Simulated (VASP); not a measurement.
# TiTeAs3 (P-6m2) in VASP: a series of runs, part 2 of 2

VASP 6.6.1. Earlier steps stand in the parts before.

### Step 4. Single point, PBE

This run uses another cell than the first one, of 22.13 Å³/atom.

File INCAR:

```
  PREC = Accurate
  ENCUT = 520
  EDIFF = 1E-7
  ISMEAR = 0
  SIGMA = 0.1
  LREAL = F
  LASPH = T
  NELM = 60
  ALGO = Normal
  ISIF = 2
  LWAVE = F
  LCHARG = T
  GGA = PE
  LELF = T
  LVHAR = T
  NBANDS = 24
```

File KPOINTS:

```
regular mesh
0
Gamma
  6 6 4
```

File POSCAR:

```
TiTeAs3
1.0
    4.6347561463      0.0000000000      0.0000000000
   -2.3173780732      4.0138165630      0.0000000000
    0.0000000000      0.0000000000      5.9473756719
Ti Te As
1 1 3
Direct
    0.3333333333      0.6666666667      0.5000000000
    0.6666666667      0.3333333333      0.0000000000
    0.0000000000      0.0000000000      0.7171573927
    0.0000000000      0.0000000000      0.2828426073
    0.6666666667      0.3333333333      0.5000000000
```

Potentials or basis: VASP PAW PBE potentials, release 64 (Ti_sv, Te, As).

Started as:

```
> cat potpaw_PBE.64/Ti_sv/POTCAR potpaw_PBE.64/Te/POTCAR potpaw_PBE.64/As/POTCAR > POTCAR
> mpirun -np 1 vasp_std > vasp.out
```

OUTCAR:

```text
PREC = Accurate
   ENCUT = 520
   EDIFF = 1E-7
   ISMEAR = 0
   LREAL = F
   LASPH = T
   NELM = 60
   ISIF = 2
   GGA = PE

 ion  position               nearest neighbor table
   1  0.333  0.667  0.500-   5 2.68   5 2.68   5 2.68
   2  0.667  0.333  0.000-   5 2.97   5 2.97   3 3.16   4 3.16   3 3.16   4 3.16   3 3.16   4 3.16

   3  0.000  0.000  0.717-   4 2.58   2 3.16   2 3.16   2 3.16
   4  0.000  0.000  0.283-   3 2.58   2 3.16   2 3.16   2 3.16
[... 767 lines left out ...]
  --------------------------------------------------------------------------------------
  -------------------------------------------------------------------------------------
  Total        0.0642105      0.0642105     -0.0686408     -0.0000000      0.0000000     -0.0000000
  in kB        0.9298374      0.9298374     -0.9939930     -0.0000000      0.0000000     -0.0000000
  external PRESSURE =       0.2885606 kB  Pullay stress =       0.0000000 kB

 VOLUME and BASIS-vectors are now :
 -----------------------------------------------------------------------------
  energy-cutoff  :      520.00
  volume of cell :      110.64
      direct lattice vectors                 reciprocal lattice vectors
     4.634756146  0.000000000  0.000000000     0.215761082  0.124569719  0.000000000
    -2.317378073  4.013816563  0.000000000     0.000000000  0.249139437  0.000000000
     0.000000000  0.000000000  5.947375672     0.000000000  0.000000000  0.168141388

 POSITION                                       TOTAL-FORCE (eV/Angst)
 -----------------------------------------------------------------------------------
     -0.00000      2.67588      2.97369        -0.000000     -0.000000      0.000000
      2.31738      1.33794      0.00000        -0.000000     -0.000000      0.000000
      0.00000      0.00000      4.26520         0.000000      0.000000      0.003887
      0.00000      0.00000      1.68217        -0.000000      0.000000     -0.003887
      2.31738      1.33794      2.97369         0.000000     -0.000000      0.000000
 -----------------------------------------------------------------------------------
    total drift:                                0.000001     -0.000000     -0.000000

  FREE ENERGIE OF THE ION-ELECTRON SYSTEM (eV)
  ---------------------------------------------------
  free  energy   TOTEN  =       -23.9247859077 eV

  energy  without entropy=      -23.9139930769  energy(sigma->0) =      -23.91938949
```

OSZICAR:

```text
N       E                     dE             d eps       ncg     rms          rms(c)
DAV:   1     0.252146495835E+03    0.25215E+03   -0.14469E+04  1008   0.127E+03
DAV:   2     0.195317408064E+01   -0.25019E+03   -0.24052E+03  1104   0.321E+02
DAV:   3    -0.245628513057E+02   -0.26516E+02   -0.25325E+02  1680   0.900E+01
DAV:   4    -0.263951288363E+02   -0.18323E+01   -0.18187E+01  1432   0.200E+01
DAV:   5    -0.265021736650E+02   -0.10704E+00   -0.10701E+00  1512   0.402E+00    0.127E+01
DAV:   6    -0.269871825824E+02   -0.48501E+00   -0.29485E+01  1384   0.324E+01    0.182E+01
DAV:   7    -0.244366980064E+02    0.25505E+01   -0.25865E+01  1376   0.346E+01    0.616E+00
DAV:   8    -0.240465162314E+02    0.39018E+00   -0.14534E+00  1192   0.677E+00    0.462E+00
DAV:   9    -0.239276015816E+02    0.11891E+00   -0.35508E-01  1536   0.363E+00    0.199E+00
DAV:  10    -0.239267114243E+02    0.89016E-03   -0.54172E-02  1480   0.144E+00    0.525E-01
DAV:  11    -0.239248640675E+02    0.18474E-02   -0.14862E-02  1248   0.879E-01    0.187E-01
DAV:  12    -0.239247805053E+02    0.83562E-04   -0.10069E-03  1320   0.235E-01    0.338E-02
DAV:  13    -0.239247853745E+02   -0.48692E-05   -0.82604E-05  1248   0.611E-02    0.326E-02
DAV:  14    -0.239247853146E+02    0.59983E-07   -0.25824E-05  1392   0.359E-02    0.487E-03
DAV:  15    -0.239247861441E+02   -0.82955E-06   -0.40121E-06  1488   0.116E-02    0.753E-03
DAV:  16    -0.239247859144E+02    0.22970E-06   -0.81219E-07  1248   0.552E-03    0.363E-03
DAV:  17    -0.239247859077E+02    0.67344E-08   -0.21766E-07  1032   0.281E-03
   1 F= -.23924786E+02 E0= -.23919389E+02  d E =-.107928E-01
```

Wall time 1.7 min (1 thread of Oxide Virtual Turin-like, shared host); peak memory 0.23 GiB.

What came out:

| Quantity | Value |
| --- | --- |
| Free energy | -23.9248 eV |
| Pressure | 0.0 GPa |
| Largest force | 0.004 eV/Å |
| Band gap on the k mesh | zero (an odd number of electrons rules out a gap without spin polarisation) |

Forces on the atoms (eV/Å):
```
Ti   0.000  0.000  0.000
Te   0.000  0.000  0.000
As   0.000  0.000  0.004
As   0.000  0.000 -0.004
As   0.000  0.000  0.000
```

Stress tensor (GPa, compression positive):
```
 0.09  0.00  0.00
 0.00  0.09  0.00
 0.00  0.00 -0.10
```

Caveat: spin-orbit coupling is left out, which moves the levels of the heavy elements; an odd number of electrons without spin polarisation forces a metal; a magnetic or distorted state may lie lower.

### Step 5. Overview

```tsv
task	cell	k mesh	cutoff (eV)	gap on the mesh (eV)	pressure (GPa)	largest force (eV/Å)
single point	a = 4.607, b = 4.607, c = 6.052 Å, angles 90.0, 90.0, 120.0°, 5 atoms, atomic positions A	12 × 12 × 6	520	none	0.1	0.03
relaxation of cell and atoms	relaxed from a = 4.635, b = 4.635, c = 5.947 Å, angles 90.0, 90.0, 120.0°, 5 atoms, atomic positions B	12 × 12 × 6	600	none	0.0	0.01
single point	a = 4.635, b = 4.635, c = 5.947 Å, angles 90.0, 90.0, 120.0°, 5 atoms, atomic positions B	6 × 6 × 4	520	none	0.0	-
```

Alike in all rows: level PBE; potentials or basis VASP PAW PBE potentials, release 64 (Ti_sv, Te, As); no spin polarisation; smearing gaussian 0.1 eV.

Caveats: spin-orbit coupling is left out, which moves the levels of the heavy elements; an odd number of electrons without spin polarisation forces a metal; a magnetic or distorted state may lie lower.

Absolute energies hang on the potentials; compare differences alone.
